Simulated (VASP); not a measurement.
Runs of VASP 6.6.1 on TiSi (zincblende type). The structure is that of space group F-43m (No. 216), or close to it. The cells are those of the table. 

```tsv
task	cell	cutoff (eV)	gap on the mesh (eV)	pressure (GPa)
electric field gradients	a = 4.129 Å, angles 60.0°, 2 atoms	400	0.20	-1.6
electric field gradients	a = 4.060 Å, angles 60.0°, 2 atoms	400	0.12	1.5
single point	a = 4.025 Å, angles 60.0°, 2 atoms	500	(a)	3.5
single point	a = 4.129 Å, angles 60.0°, 2 atoms	500	0.20	(b)
single point	a = 4.060 Å, angles 60.0°, 2 atoms	500	0.12	1.7
```

Alike in all rows: level PBE; potentials or basis VASP PAW PBE potentials, release 64 (Ti_sv, Si); no spin polarisation; k mesh 12 × 12 × 12; smearing fermi-dirac 0.05 eV.

Problem. Fill in the values left out.

Solution. (a) 0.07; (b) -1.4.

Caveats: the cell stands under pressure (at least some runs).

A k mesh can miss the band edges.

Cost: 5 timed runs behind this (inputs of 2 atoms) needed 42 to 53 s of wall time each (median 47 s), on one MPI rank of Intel Xeon (Emerald Rapids) or Intel Xeon 8481C. Launch command: `mpirun -np 1 vasp_std > vasp.out`. The hosts were shared with other jobs.
